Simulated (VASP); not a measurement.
**Ni: electric field gradients with LDA**

Ni:

```
CELL_PARAMETERS angstrom
0.00000 1.75961 1.75961
1.75961 0.00000 1.75961
1.75961 1.75961 0.00000
ATOMIC_POSITIONS crystal
Ni 0.00000 0.00000 0.00000
```

```
Program                : VASP 6.6.1
Task                   : electric field gradients
Functional             : LDA
Potentials or basis    : VASP PAW LDA potentials, release 64 (Ni)
Cutoff                 : 520 eV
k mesh                 : 18 × 18 × 18
Occupations            : fermi-dirac, width 0.08 eV
Spin                   : collinear spin, ferromagnetic start
Starting moments       : [1.5] μB
Dipole correction      : no
Further INCAR settings : ALGO = Normal; EDIFF = 1e-08; NBANDS = 15
```

```yaml
Pressure: -16.9 GPa
Net_moment: 0.59 μB per cell
Site_moments: Ni +0.60 μB
Largest_electric_field_gradient_by_atom: under 0.05 V/Å² on every atom
Valence_electrons_inside_the_program's_atomic_spheres: Ni 9.32
```

Levels at points of the mesh, in eV from the Fermi level:
Spin up:
```csv
k point,band 2,band 3,band 4,band 5,band 6,band 7,band 8,band 9
"(0.00, 0.00, 0.00)",-2.32,-2.32,-2.32,-1.18,-1.18,23.79,27.52,27.52
"(0.50, 0.00, 0.00)",-2.33,-2.33,-0.49,-0.49,-0.24,5.72,22.31,24.55
"(0.50, 0.50, 0.00)",-4.10,-0.46,-0.34,-0.34,2.47,9.28,14.77,14.77
```
Spin down:
```csv
k point,band 1,band 2,band 3,band 4,band 5,band 6,band 7,band 8,band 9,band 10
"(0.00, 0.00, 0.00)",-8.92,-1.72,-1.72,-1.72,-0.62,-0.62,23.77,27.57,27.57,27.57
"(0.50, 0.00, 0.00)",-4.39,-1.78,-1.78,-0.21,0.15,0.15,6.09,22.28,24.66,24.66
"(0.50, 0.50, 0.00)",-4.23,-3.60,0.12,0.35,0.35,2.51,9.55,14.84,14.84,20.04
```

Run time: 96 s on 1 thread of Intel(R) Xeon(R) Platinum 8259CL CPU @ 2.50GHz (Skylake/Cascade Lake) (shared host), peak memory 0.16 GiB.

Caveat: the cell stands under tension.
